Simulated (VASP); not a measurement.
**Si: relaxation of cell and atoms with LDA**

Crystal: Si.

```xyz
2
Lattice="0.0000 2.7136 2.7136 2.7136 0.0000 2.7136 2.7136 2.7136 0.0000" Properties=species:S:1:pos:R:3 pbc="T T T"
Si    4.0703    4.0703    4.0703
Si    2.7136    2.7136    2.7136
```

```json
{
 "Program": "VASP 6.6.1",
 "Task": "relaxation of cell and atoms",
 "Functional": "LDA",
 "Potentials or basis": "VASP PAW LDA potentials, release 64 (Si)",
 "Cutoff": "500 eV",
 "k mesh": "12 × 12 × 12",
 "Occupations": "gaussian, width 0.02 eV",
 "Spin": "no spin polarisation",
 "Dipole correction": "no",
 "Further INCAR settings": "ALGO = Normal; EDIFF = 1e-07; IBRION = 2; EDIFFG = -0.002; NSW = 100; ISIF = 3"
}
```

```yaml
Relaxed_volume: 19.71 Å³/atom
Relaxed_cell: a = 3.820 Å, b = 3.820 Å, c = 3.820 Å, α = 60.00°, β = 60.00°, γ = 60.00°
Space_group_after_relaxing_to_0.1_Å: Fd-3m (No. 227)
Energy_gained_by_relaxing: 1.1 meV/atom
Ionic_steps: 3
Pressure_after_relaxing: 0.0 GPa
Band_gap_on_the_k_mesh: 0.44 eV (least direct gap 2.53 eV)
```

Step by step:
```
step  energy change (eV)  largest force (eV/Å)  pressure (GPa)  volume (Å³)
   1              0.0000                0.0000           -1.27        39.96
   2             -0.0011                0.0000            0.93        39.06
   3             -0.0021                0.0000            0.00        39.43
```

Final structure:
```
Si
1.0
     0.00000    2.70140    2.70140
     2.70140    0.00000    2.70140
     2.70140    2.70140    0.00000
Si
2
Cartesian
  4.0521 4.0521 4.0521
  2.7014 2.7014 2.7014
```

Levels at points of the mesh, in eV from the valence-band top:
| k point | band 1 | band 2 | band 3 | band 4 | band 5 | band 6 | band 7 | band 8 |
| --- | --- | --- | --- | --- | --- | --- | --- | --- |
| (0.00, 0.00, 0.00) | -12.06 | 0.00 | 0.00 | 0.00 | 2.53 | 2.53 | 2.53 | 3.39 |
| (0.50, 0.00, 0.00) | -9.69 | -7.06 | -1.21 | -1.21 | 1.48 | 3.29 | 3.29 | 7.54 |
| (0.50, 0.50, 0.00) | -7.86 | -7.86 | -2.89 | -2.89 | 0.58 | 0.58 | 10.11 | 10.11 |

It took 26 s on 1 thread of Intel(R) Xeon(R) Processor (Emerald Rapids), with other jobs on the host, peak memory 0.14 GiB.

A k mesh can miss the band edges. LDA usually gives volumes a few per cent too small.
